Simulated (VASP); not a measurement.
Here is a VASP 6.6.1 calculation.

INCAR

```
SYSTEM = MgSe
ALGO     = Normal         ! electronic algorithm
EDIFF    = 1E-6           ! SCF threshold, eV
ENCUT    = 600            ! plane-wave cutoff, eV
GGA      = PS             ! functional
GGA_COMPAT= .FALSE.      
ISIF     = 2              ! what is computed and relaxed
ISMEAR   = 0              ! smearing method
LASPH    = .TRUE.         ! aspherical terms in the spheres
LCHARG   = .FALSE.        ! write CHGCAR
LREAL    = .FALSE.        ! projectors in reciprocal space
LWAVE    = .FALSE.        ! write WAVECAR
NBANDS   = 16             ! bands
NELM     = 120            ! most SCF steps
PREC     = Accurate       ! precision mode
SIGMA    = 0.05           ! smearing width, eV
```

KPOINTS

```
k-points
0
G
  6 6 4
  0 0 0
```

POSCAR

```
MgSe
1.0
    4.2200654990      0.0000000000      0.0000000000
   -2.1100327495      3.6546839278      0.0000000000
    0.0000000000      0.0000000000      6.7830314431
Mg Se
2 2
Direct
    0.6666666667      0.3333333333      0.4976091888
    0.3333333333      0.6666666667      0.9976091888
    0.6666666667      0.3333333333      0.8773908112
    0.3333333333      0.6666666667      0.3773908112
```

Potentials or basis: VASP PAW PBE potentials, release 64 (Mg, Se).

Command:

```sh
$ cat potpaw_PBE.64/Mg/POTCAR potpaw_PBE.64/Se/POTCAR > POTCAR
$ mpirun -np 1 vasp_std > vasp.out
```

**Question.** Estimate the pressure.

**Answer.** 0.0 GPa.

**Question.** Predict the band gap on the k mesh.

**Answer.** 2.52 eV.

Caveat: the PAW data sets were made with another functional, which shifts forces and pressure a little.

The PBEsol single point behind this (4 atoms in its input) needed 18 s (wall time) on one MPI rank of Intel Xeon 6975P-C (Granite Rapids). The host was shared with other jobs, which can slow a run.
